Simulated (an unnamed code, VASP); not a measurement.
**One calculation of Al24H2O37, two programs**

```
Al O H
1.0
     9.51800    0.00000    0.00000
    -4.75900    8.24283    0.00000
     0.00000    0.00000   21.50635
Al O H
24 37 2
Direct
  0.00000 0.00000 0.21692
  0.33502 0.16867 0.30461
  0.99979 0.99976 0.35916
  0.33333 0.16667 0.11625
  0.16667 0.33333 0.19418
  0.16920 0.33441 0.31682
  0.00000 0.50000 0.21692
  0.33471 0.66531 0.30448
  0.99998 0.49939 0.35825
  0.33333 0.66667 0.11625
  0.16667 0.83333 0.19418
  0.16667 0.83321 0.31769
  0.50000 0.00000 0.21692
  0.83313 0.16667 0.30575
  0.50058 0.00024 0.35929
  0.83333 0.16667 0.11625
  0.66667 0.33333 0.19418
  0.66512 0.33443 0.31738
  0.50000 0.50000 0.21692
  0.83070 0.66567 0.30525
  0.50013 0.49997 0.37664
  0.83333 0.66667 0.11625
  0.66667 0.83333 0.19418
  0.66629 0.83146 0.31677
  0.15312 0.00000 0.15521
  0.00000 0.15312 0.15521
  0.34688 0.34688 0.15521
  0.49471 0.17546 0.35899
  0.32772 0.32149 0.35721
  0.18101 0.00579 0.35870
  0.01067 0.33612 0.25923
  0.16461 0.17591 0.25815
  0.32091 0.48783 0.25686
  0.15312 0.50000 0.15521
  0.00000 0.65312 0.15521
  0.34688 0.84688 0.15521
  0.49524 0.67305 0.35712
  0.32527 0.81874 0.35892
  0.18173 0.50456 0.36030
  0.01142 0.83539 0.25851
  0.16452 0.67495 0.25891
  0.32403 0.98819 0.25852
  0.65312 0.00000 0.15521
  0.50000 0.15312 0.15521
  0.84688 0.34688 0.15521
  0.99699 0.17677 0.35915
  0.82341 0.31940 0.35887
  0.68046 0.00353 0.35888
  0.51240 0.33349 0.25683
  0.66467 0.17505 0.25870
  0.82431 0.48905 0.25865
  0.65312 0.50000 0.15521
  0.50000 0.65312 0.15521
  0.84688 0.84688 0.15521
  0.99437 0.67487 0.35869
  0.82402 0.81906 0.35899
  0.67741 0.50496 0.35869
  0.51125 0.83539 0.25813
  0.66679 0.67878 0.25681
  0.82523 0.99000 0.25874
  0.42498 0.50210 0.46199
  0.32193 0.39923 0.46064
  0.39478 0.58489 0.45247
```

Alike in both runs: task single point; functional RPBE; k mesh 1 × 1 × 1; occupations gaussian, width 0.03 eV; no spin polarisation.

|  | VASP | unnamed code |
| --- | --- | --- |
| version | VASP 6.6.1 | unnamed code |
| potentials or method | VASP PAW PBE potentials, release 64 (Al, O, H) | scalar-relativistic, plane waves, PAW |
| plane-wave cutoff (eV) | 520 | 420 |
| valence electrons in the cell | 296 | 296 |

The unnamed code gave:

| Property | Result |
| --- | --- |
| rms of the force components (eV/Å) | 1.159 |

Q: Estimate VASP's values.

A: rms of the force components (eV/Å): 1.160.

VASP's potentials were made for PBE, not for RPBE. The functional is the same, so the differences come from potentials, cutoffs and numerics.

Cost of the runs:

- unnamed code: 2.1 s of wall time on 1 NVIDIA H100 GPU, with 4 threads of an AMD EPYC 7R13 (Zen 3).

Each time is that of a single run on a shared host, so it is rough. A run may also have computed things that aren't shown. The unnamed code was a development build.
